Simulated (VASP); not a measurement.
# MgS (P1) in VASP: further runs

The runs below take MgS through single point, with PBEsol+D4.

Program: VASP 6.6.1. These are calculated values, not measurements. Logs are shortened: lines on timing, memory, paths and dates and some standing lists are left out, and cuts for length are marked.

## 1. The cell of the first run

The typed cell holds 4 atoms: a = 4.035 Å, b = 4.035 Å, c = 6.432 Å, α = 90.00°, β = 90.00°, γ = 120.00°.

## 2. Single point, PBEsol+D4

INCAR reads:

```
ALGO = Normal
EDIFF = 1E-6
ENCUT = 600
GGA = PS
GGA_COMPAT = F
ISIF = 2
ISMEAR = 0
IVDW = 13
LASPH = T
LCHARG = F
LREAL = F
LWAVE = F
NBANDS = 16
NELM = 120
PREC = Accurate
SIGMA = 0.01
```

KPOINTS reads:

```
k-points
0
Gamma
  4 4 2
```

POSCAR reads:

```
MgS
1.0
    4.0346220000      0.0000000000      0.0000000000
   -2.0173110000      3.4940850000      0.0000000000
    0.0000000000      0.0000000000      6.4322940000
Mg S
2 2
Direct
    0.6605651348      0.3281612561      0.4963221303
    0.3405074191      0.6635926132      0.9971867613
    0.3337997283      0.6774005600      0.3769237690
    0.6653871698      0.3288509084      0.8800489101
```

Potentials or basis: VASP PAW PBE potentials, release 64 (Mg, S).

Launch:

```sh
> cat potpaw_PBE.64/Mg/POTCAR potpaw_PBE.64/S/POTCAR > POTCAR
> mpirun -np 1 vasp_std > vasp.out
```

OUTCAR:

```text
EDIFF = 1E-6
   ENCUT = 600
   GGA = PS
   ISIF = 2
   ISMEAR = 0
   IVDW = 13
   LASPH = T
   LREAL = F
   NELM = 120
   PREC = Accurate

 ion  position               nearest neighbor table
   1  0.661  0.328  0.496-   3 2.40   4 2.47   3 2.48   3 2.48
   2  0.341  0.664  0.997-   4 2.42   3 2.44   4 2.44   4 2.48
   3  0.334  0.677  0.377-   1 2.40   2 2.44   1 2.48   1 2.48
   4  0.665  0.329  0.880-   2 2.42   2 2.44   1 2.47   2 2.48

  LATTYP: Found a hexagonal cell.
 ALAT       =     4.0346220000
 C/A-ratio  =     1.5942742591

  Lattice vectors:

 A1 = (   4.0346220000,   0.0000000000,   0.0000000000)
 A2 = (  -2.0173110000,   3.4940850000,   0.0000000000)
 A3 = (   0.0000000000,   0.0000000000,   6.4322940000)

Analysis of symmetry for initial positions (statically):
=====================================================================
 Subroutine PRICEL returns:
 Original cell was already a primitive cell.

 Routine SETGRP: Setting up the symmetry group for a
 hexagonal supercell.

 Subroutine GETGRP returns: Found  1 space group operations
 (whereof  1 operations were pure point group operations)
 out of a pool of 24 trial point group operations.

The static configuration has the point symmetry C_1 .

Analysis of symmetry for dynamics (positions and initial velocities):
=====================================================================
 Subroutine PRICEL returns:
 Original cell was already a primitive cell.

 Routine SETGRP: Setting up the symmetry group for a
 hexagonal supercell.

 Subroutine GETGRP returns: Found  1 space group operations
 (whereof  1 operations were pure point group operations)
 out of a pool of 24 trial point group operations.

The dynamic configuration has the point symmetry C_1 .

 Subroutine INISYM returns: Found  1 space group operations
 (whereof  1 operations are pure point group operations),
 and found     1 'primitive' translations

----------------------------------------------------------------------------------------

                                     Primitive cell

  volume of cell :      90.6781

  direct lattice vectors                    reciprocal lattice vectors
     4.034622000  0.000000000  0.000000000     0.247854694  0.143098980  0.000000000
    -2.017311000  3.494085000  0.000000000     0.000000000  0.286197960  0.000000000
     0.000000000  0.000000000  6.432294000     0.000000000  0.000000000  0.155465531

  length of vectors
     4.034622000  4.034621873  6.432294000     0.286197951  0.286197960  0.155465531

  position of ions in fractional coordinates (direct lattice)
     0.660565135  0.328161256  0.496322130
     0.340507419  0.663592613  0.997186761
     0.333799728  0.677400560  0.376923769
     0.665387170  0.328850908  0.880048910

  ion indices of the primitive-cell ions
   primitive index   ion index
                 1           1
                 2           2
                 3           3
                 4           4

----------------------------------------------------------------------------------------

 KPOINTS: k-points

Automatic generation of k-mesh.
 Grid dimensions read from file:
 generate k-points for:    4    4    2

 Generating k-lattice:

  Cartesian coordinates                     Fractional coordinates (reciprocal lattice)
     0.061963673  0.035774745  0.000000000     0.250000000  0.000000000  0.000000000
     0.000000000  0.071549490  0.000000000     0.000000000  0.250000000  0.000000000
     0.000000000  0.000000000  0.077732765     0.000000000  0.000000000  0.500000000

  Length of vectors
     0.071549488  0.071549490  0.077732765

  Shift w.r.t. Gamma in fractional coordinates (k-lattice)
     0.000000000  0.000000000  0.000000000

 Subroutine IBZKPT returns following result:
 ===========================================

 Found     20 irreducible k-points:

 Following reciprocal coordinates:
            Coordinates               Weight
  0.000000  0.000000  0.000000      1.000000
  0.250000 -0.000000  0.000000      2.000000
  0.000000  0.250000  0.000000      2.000000
 -0.250000  0.250000  0.000000      2.000000
  0.500000 -0.000000  0.000000      1.000000
  0.000000  0.500000  0.000000      1.000000
[... 12 lines left out ...]
 -0.250000  0.500000  0.500000      2.000000
  0.500000  0.250000  0.500000      2.000000
   k-points           NKPTS =     20   k-points in BZ     NKDIM =     20   number of bands    NBANDS=     16
   number of dos      NEDOS =    301   number of ions     NIONS =      4
   total plane-waves  NPLWV =  55296
   dimension x,y,z NGX =    32 NGY =   32 NGZ =   54
   dimension x,y,z NGXF=    64 NGYF=   64 NGZF=  108
   ions per type =               2   2
   NGX,Y,Z   is equivalent  to a cutoff of  13.19, 13.19, 13.96 a.u.
   NGXF,Y,Z  is equivalent  to a cutoff of  26.37, 26.37, 27.91 a.u.
 SYSTEM =  unknown system
   PREC   = accura    normal or accurate (medium, high low for compatibility)
   ISTART =      0    job   : 0-new  1-cont  2-samecut
   ICHARG =      2    charge: 1-file 2-atom 10-const
   ISPIN  =      1    spin polarized calculation?
   LNONCOLLINEAR =      F non collinear calculations
   LSORBIT =      F    spin-orbit coupling
   LASPH  =      T    aspherical Exc in radial PAW
   ENCUT  =  600.0 eV  44.10 Ry    6.64 a.u.   8.06  8.06 12.85*2*pi/ulx,y,z
   NELM   =    120;   NELMIN=  2; NELMDL= -5     # of ELM steps
   EDIFF  = 0.1E-05   stopping-criterion for ELM
   LREAL  =      F    real-space projection
   EDIFFG = 0.1E-04   stopping-criterion for IOM
   NSW    =      0    number of steps for IOM
   IBRION =     -1    ionic relax: 0-MD 1-quasi-New 2-CG
   NFREE  =      0    steps in history (QN), initial steepest desc. (CG)
   ISIF   =      2    stress and relaxation
   ISYM   =      2    0-nonsym 1-usesym 2-fastsym
   POTIM  = 0.5000    time-step for ionic-motion
   TEBEG  =    0.0;   TEEND  =   0.0 temperature during run
   PSTRESS=    0.0 pullay stress
   NELECT =      16.0000    total number of electrons
   NUPDOWN=      -1.0000    fix difference up-down
   EMIN   =  10.00;   EMAX   =-10.00  energy-range for DOS
   EFERMI =   0.00;   METHOD = LEGACY
   ISMEAR =     0;   SIGMA  =   0.01  broadening in eV -4-tet -1-fermi 0-gaus
   EFERMI_NEDOS =   21; number of points for ismear=-14 and -15
   IALGO  =     38    algorithm
   IMIX   =      4    mixing-type and parameters
     AMIX     =   0.40;   BMIX     =  1.00
     AMIX_MAG =   1.60;   BMIX_MAG =  1.00
  volume/ion in A,a.u.               =      22.67       152.98
  Fermi-wavevector in a.u.,A,eV,Ry     =   0.918221  1.735187 11.471488  0.843131
  Thomas-Fermi vector in A             =   2.043279
   LORBIT       =      0    0 simple, 1 ext, 2 COOP (PROOUT), +10 PAW based schemes
   GGA     = PS    functional components
   LHFCALC =     F    Hartree Fock is set to
   AEXX    =    0.0000 exact exchange contribution
   IVDW    =    13    specifies the selected vdW correction
   LEPSILON=     F    determine dielectric tensor
   LRPA    =     F    only Hartree local field effects (RPA)
 non-spin polarized calculation
 Gauss-broadening in eV      SIGMA  =   0.01
  energy-cutoff  :      600.00
  volume of cell :       90.68
 maximum number of plane-waves:      3054
   NGX = 17   NGY = 17   NGZ = 25

 number of electron      15.9999999 magnetization

 Free energy of the ion-electron system (eV)
  ---------------------------------------------------
  ext. energy  EPLUGINS =         0.00000000
  ---------------------------------------------------
  free energy    TOTEN  =       -17.84414747 eV

  energy without entropy =      -17.84414747  energy(sigma->0) =      -17.84414747

 E-fermi :   1.1816     XC(G=0):  -8.5677

 val. band max:        1.1310193211   @ k =   0.0000   0.0000   0.0000
 cond. band min:       4.4076615213   @ k =   0.0000   0.0000   0.0000
 fundamental gap:      3.2766422002
 Fermi energy:         1.1815910022

 k-point     1 :       0.0000    0.0000    0.0000
  band No.  band energies     occupation
      1     -10.2707      2.00000
      2      -9.5255      2.00000
      3      -2.1474      2.00000
      4       0.5180      2.00000
      5       0.6029      2.00000
      6       0.9612      2.00000
[... 8 lines left out ...]
     15       9.6449      0.00000
     16      10.0504      0.00000

 k-point     2 :       0.2500   -0.0000    0.0000
  band No.  band energies     occupation
      1      -9.9882      2.00000
      2      -9.4023      2.00000
      3      -1.6841      2.00000
      4      -0.8279      2.00000
      5      -0.3666      2.00000
      6       0.1556      2.00000
[... 8 lines left out ...]
     15       9.7479      0.00000
     16      10.1954      0.00000

 k-point     3 :       0.0000    0.2500    0.0000
  band No.  band energies     occupation
      1      -9.9838      2.00000
      2      -9.4044      2.00000
      3      -1.6774      2.00000
      4      -0.8528      2.00000
      5      -0.4307      2.00000
      6       0.2064      2.00000
[... 8 lines left out ...]
     15       9.5879      0.00000
     16      10.1924      0.00000

 k-point     4 :      -0.2500    0.2500    0.0000
  band No.  band energies     occupation
      1      -9.9886      2.00000
      2      -9.4001      2.00000
      3      -1.6878      2.00000
      4      -0.8560      2.00000
      5      -0.3788      2.00000
      6       0.1716      2.00000
[... 8 lines left out ...]
     15       9.8034      0.00000
     16      10.1576      0.00000

 k-point     5 :       0.5000   -0.0000    0.0000
  band No.  band energies     occupation
      1      -9.5988      2.00000
      2      -9.3427      2.00000
      3      -1.9059      2.00000
      4      -1.3079      2.00000
      5      -0.7991      2.00000
      6      -0.1392      2.00000
[... 8 lines left out ...]
     15      10.0974      0.00000
     16      12.0673      0.00000

 k-point     6 :       0.0000    0.5000    0.0000
  band No.  band energies     occupation
      1      -9.5760      2.00000
      2      -9.3606      2.00000
      3      -1.9091      2.00000
      4      -1.3917      2.00000
      5      -0.7400      2.00000
      6      -0.0945      2.00000
[... 8 lines left out ...]
     15      10.1012      0.00000
     16      12.1007      0.00000
[... 191 lines left out ...]
 k-point    17 :       0.5000    0.5000    0.5000
  band No.  band energies     occupation
      1      -9.4780      2.00000
      2      -9.4552      2.00000
      3      -2.0349      2.00000
      4      -1.9871      2.00000
      5       0.2017      2.00000
      6       0.2578      2.00000
[... 8 lines left out ...]
     15      10.3783      0.00000
     16      10.4236      0.00000

 k-point    18 :       0.2500    0.2500    0.5000
  band No.  band energies     occupation
      1      -9.4783      2.00000
      2      -9.4595      2.00000
      3      -1.7557      2.00000
      4      -1.7194      2.00000
      5      -0.4992      2.00000
      6      -0.4554      2.00000
[... 8 lines left out ...]
     15       9.8050      0.00000
     16       9.8609      0.00000

 k-point    19 :      -0.2500    0.5000    0.5000
  band No.  band energies     occupation
      1      -9.4783      2.00000
      2      -9.4580      2.00000
      3      -1.7596      2.00000
      4      -1.7306      2.00000
      5      -0.4819      2.00000
      6      -0.4580      2.00000
[... 8 lines left out ...]
     15       9.8306      0.00000
     16       9.8576      0.00000

 k-point    20 :       0.5000    0.2500    0.5000
  band No.  band energies     occupation
      1      -9.4808      2.00000
      2      -9.4594      2.00000
      3      -1.7198      2.00000
      4      -1.6866      2.00000
      5      -0.5330      2.00000
      6      -0.4981      2.00000
[... 8 lines left out ...]
     15       9.7877      0.00000
     16       9.8003      0.00000

------------------------ aborting loop because EDIFF is reached ----------------------------------------

  DFT-D4 for vdW energy calculation

  Edisp (eV):   -0.52971

  FORCE on cell =-STRESS in cart. coord.  units (eV):
  Direction    XX          YY          ZZ          XY          YZ          ZX
  --------------------------------------------------------------------------------------
  -------------------------------------------------------------------------------------
  Total      -1.03168    -0.30387    -0.70720    -0.11046     0.20067    -0.12680
  in kB     -18.22867    -5.36912   -12.49548    -1.95173     3.54557    -2.24037
  external pressure =      -12.03 kB  Pullay stress =        0.00 kB

 VOLUME and BASIS-vectors are now :
 -----------------------------------------------------------------------------
  energy-cutoff  :      600.00
  volume of cell :       90.68
      direct lattice vectors                 reciprocal lattice vectors
     4.034622000  0.000000000  0.000000000     0.247854694  0.143098980  0.000000000
    -2.017311000  3.494085000  0.000000000     0.000000000  0.286197960  0.000000000
     0.000000000  0.000000000  6.432294000     0.000000000  0.000000000  0.155465531

 POSITION                                       TOTAL-FORCE (eV/Angst)
 -----------------------------------------------------------------------------------
      2.00313      1.14662      3.19249        -0.019463      0.322575      0.042683
      0.03515      2.31865      6.41420        -0.181878     -0.007212     -0.046149
     -0.01977      2.36690      2.42448         0.043472     -0.347741      0.093713
      2.02119      1.14903      5.66073         0.157869      0.032378     -0.090247
 -----------------------------------------------------------------------------------
    total drift:                               -0.000067     -0.000036     -0.000232

  FREE ENERGIE OF THE ION-ELECTRON SYSTEM (eV)
  ---------------------------------------------------
  free  energy   TOTEN  =       -18.3738613944 eV

  energy  without entropy=      -18.3738613944  energy(sigma->0) =      -18.37386139
```

Wall time 29 s (1 thread of Intel Xeon 8481C, shared host); peak memory 0.24 GiB.

Results:

```
Free energy                : -18.3739 eV
Pressure                   : -1.2 GPa
Largest force              : 0.363 eV/Å
Band gap on the k mesh     : 3.28 eV
Dispersion energy per atom : -0.132 eV
```

Forces in eV/Å, atoms in the order of the input:
```
Mg  -0.019  0.323  0.043
Mg  -0.182 -0.007 -0.046
S    0.043 -0.348  0.094
S    0.158  0.032 -0.090
```

Caveat: the k points lie up to 0.49 Å⁻¹ apart; the PAW data sets were made with another functional, which shifts forces and pressure a little.

## 3. Single point, PBEsol+D4

Changes to INCAR since step 2:

```diff
@@ -9,4 +9,6 @@
 LASPH = T
-LCHARG = F
+LCHARG = T
+LELF = T
 LREAL = F
+LVHAR = T
 LWAVE = F
```

KPOINTS is that of step 2.

POSCAR reads:

```
MgS
1.0
    4.0346220000      0.0000000000      0.0000000000
   -2.0173110000      3.4940850000      0.0000000000
    0.0000000000      0.0000000000      6.4322940000
Mg S
2 2
Direct
    0.6632101558      0.3302198050      0.4960257816
    0.3373971713      0.6649986549      0.9965396223
    0.3336792887      0.6727602597      0.3779566479
    0.6658602930      0.3308646732      0.8797312529
```

Potentials or basis: VASP PAW PBE potentials, release 64 (Mg, S).

Launch:

```sh
> cat potpaw_PBE.64/Mg/POTCAR potpaw_PBE.64/S/POTCAR > POTCAR
> mpirun -np 1 vasp_std > vasp.out
```

Wall time 24 s (1 thread of Intel Xeon 8481C, shared host); peak memory 0.23 GiB.

The run converged. Its results:

```
Free energy                : -18.3830 eV
Pressure                   : -1.2 GPa
Largest force              : 0.202 eV/Å
Band gap on the k mesh     : 3.27 eV
Dispersion energy per atom : -0.132 eV
```

Forces on the atoms (eV/Å):
```
Mg  -0.013  0.183  0.042
Mg  -0.106 -0.006 -0.007
S    0.027 -0.197  0.036
S    0.092  0.020 -0.071
```

Stress tensor (GPa, compression positive):
```
-1.53 -0.11 -0.13
-0.11 -0.79  0.19
-0.13  0.19 -1.40
```

Levels at points of the mesh, in eV from the valence-band top:
```csv
k point,band 5,band 6,band 7,band 8,band 9,band 10,band 11,band 12
"(0.00, 0.00, 0.00)",-0.55,-0.17,-0.14,0.00,3.27,4.56,7.37,7.41
"(0.50, 0.00, 0.00)",-1.92,-1.27,-0.95,-0.48,4.58,5.05,5.67,7.38
"(0.00, 0.50, 0.00)",-1.89,-1.24,-0.99,-0.46,4.59,5.10,5.72,7.39
"(0.50, 0.50, 0.00)",-1.93,-1.26,-0.93,-0.47,4.59,5.02,5.65,7.39
"(0.00, 0.00, 0.50)",-0.41,-0.39,-0.35,-0.34,4.77,4.78,7.44,7.50
"(0.50, 0.00, 0.50)",-0.92,-0.92,-0.82,-0.81,4.50,4.50,6.18,6.19
"(0.00, 0.50, 0.50)",-0.90,-0.88,-0.81,-0.80,4.47,4.48,6.19,6.21
"(0.50, 0.50, 0.50)",-0.92,-0.89,-0.84,-0.82,4.51,4.51,6.18,6.20
```

Caveat: the k points lie up to 0.49 Å⁻¹ apart; the PAW data sets were made with another functional, which shifts forces and pressure a little.

## 4. Single point, PBEsol+D4

INCAR reads:

```
SYSTEM = MgS
  PREC = Accurate
  ENCUT = 600
  EDIFF = 1E-6
  ISMEAR = 0
  SIGMA = 0.01
  LREAL = .False.
  LASPH = .True.
  NELM = 120
  ALGO = Normal
  ISIF = 2
  LWAVE = .False.
  LCHARG = .False.
  GGA = PS
  IVDW = 13
  NBANDS = 16
  GGA_COMPAT = .False.
```

KPOINTS reads:

```
Automatic mesh
0
Gamma
  4 4 2
  0 0 0
```

POSCAR reads:

```
MgS
1.0
    4.0346220000      0.0000000000      0.0000000000
   -2.0173110000      3.4940850000      0.0000000000
    0.0000000000      0.0000000000      6.4322940000
Mg S
2 2
Direct
    0.6637724250      0.3307069070      0.4959742297
    0.3367365907      0.6652777578      0.9964069320
    0.3336314591      0.6717706483      0.3781704991
    0.6659826527      0.3312734171      0.8796570732
```

Launch:

```sh
> cat potpaw_PBE.64/Mg/POTCAR potpaw_PBE.64/S/POTCAR > POTCAR
> mpirun -np 1 vasp_std > vasp.out
```

Run time: 34 s. Hardware: 1 thread of Intel Xeon 8481C, shared host; peak memory 0.24 GiB.

The run converged. Its results:

```yaml
Free_energy: -18.3843 eV
Pressure: -1.2 GPa
Largest_force: 0.168 eV/Å
Band_gap_on_the_k_mesh: 3.27 eV
Dispersion_energy_per_atom: -0.132 eV
```

Forces in eV/Å, atoms in the order of the input:
```
Mg  -0.011  0.153  0.042
Mg  -0.089 -0.005  0.002
S    0.023 -0.165  0.023
S    0.078  0.017 -0.067
```

Stress tensor (GPa, compression positive):
```
-1.47 -0.10 -0.11
-0.10 -0.84  0.16
-0.11  0.16 -1.43
```

Levels at points of the mesh, in eV from the valence-band top:
```tsv
k point	band 6	band 7	band 8	band 9	band 10	band 11
(0.00, 0.00, 0.00)	-0.17	-0.14	0.00	3.27	4.56	7.37
(0.50, 0.00, 0.00)	-1.27	-0.95	-0.48	4.58	5.05	5.67
(0.00, 0.50, 0.00)	-1.25	-0.99	-0.46	4.59	5.09	5.71
(0.50, 0.50, 0.00)	-1.26	-0.93	-0.47	4.59	5.02	5.66
(0.00, 0.00, 0.50)	-0.39	-0.36	-0.35	4.77	4.78	7.45
(0.50, 0.00, 0.50)	-0.91	-0.82	-0.81	4.50	4.50	6.18
(0.00, 0.50, 0.50)	-0.88	-0.81	-0.80	4.47	4.48	6.18
(0.50, 0.50, 0.50)	-0.89	-0.84	-0.82	4.50	4.51	6.18
```

Caveat: the k points lie up to 0.49 Å⁻¹ apart; the PAW data sets were made with another functional, which shifts forces and pressure a little.

## 5. Overview

```csv
cell,gap on the mesh (eV),pressure (GPa),largest force (eV/Å)
"as given, atomic positions A",3.28,-1.2,0.36
"as given, atomic positions B",3.27,-1.2,0.20
"as given, atomic positions C",3.27,-1.2,0.17
```

Alike in all rows: task single point; level PBEsol+D4; potentials or basis VASP PAW PBE potentials, release 64 (Mg, S); no spin polarisation; k mesh 4 × 4 × 2; cutoff (eV) 600; smearing gaussian 0.01 eV.

Caveats: all runs use coarse meshes; the PAW data sets were made with another functional, which shifts forces and pressure a little.

Total energies depend on the potentials used, so only differences within one code and one set of settings carry meaning.
